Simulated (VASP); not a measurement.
Wanted: the native input for a VASP 6.6.1 run.

- Task: single point
- Functional: PBE
- Potentials or basis: VASP PAW PBE potentials, release 64 (W_sv)
- Cutoff: 500 eV
- k mesh: 12 × 12 × 12
- Occupations: methfessel-paxton, width 0.1 eV
- Spin: no spin polarisation
- Dipole correction: no
- Further INCAR settings: ALGO = Normal; EDIFF = 1e-06; NBANDS = 13

The structure of W lies in POSCAR:

```
W
1.0
   -1.5389710662      1.5389710662      1.5389710662
    1.5389710662     -1.5389710662      1.5389710662
    1.5389710662      1.5389710662     -1.5389710662
W
1
Direct
    0.0000000000      0.0000000000      0.0000000000
```

One way to write it, as run:

INCAR

```
PREC     = Accurate       # precision mode
ENCUT    = 500            # plane-wave cutoff, eV
EDIFF    = 1E-6           # SCF threshold, eV
ISMEAR   = 1              # smearing method
SIGMA    = 0.1            # smearing width, eV
LREAL    = False          # projectors in reciprocal space
LASPH    = True           # aspherical terms in the spheres
NELM     = 120            # most SCF steps
ALGO     = Normal         # electronic algorithm
ISIF     = 2              # what is computed and relaxed
LWAVE    = False          # write WAVECAR
LCHARG   = False          # write CHGCAR
GGA      = PE             # functional
NBANDS   = 13             # bands
GGA_COMPAT= False
```

KPOINTS

```
Automatic mesh
0
Gamma
  12 12 12
```

Potentials or basis: VASP PAW PBE potentials, release 64 (W_sv).

Run with:

```sh
$ cat potpaw_PBE.64/W_sv/POTCAR > POTCAR
$ mpirun -np 1 vasp_std > vasp.out
```

Results of the run:

| Item | Value |
| --- | --- |
| Pressure | 38.3 GPa |
| Band gap on the k mesh | zero (bands 7 and 8 overlap by 7.19 eV) |

Caveat: the cell stands under pressure; spin-orbit coupling is left out, which moves the levels of the heavy elements.

Run time: 16 s on 1 thread of Intel Xeon 8259CL, on a shared host, peak memory 0.13 GiB.
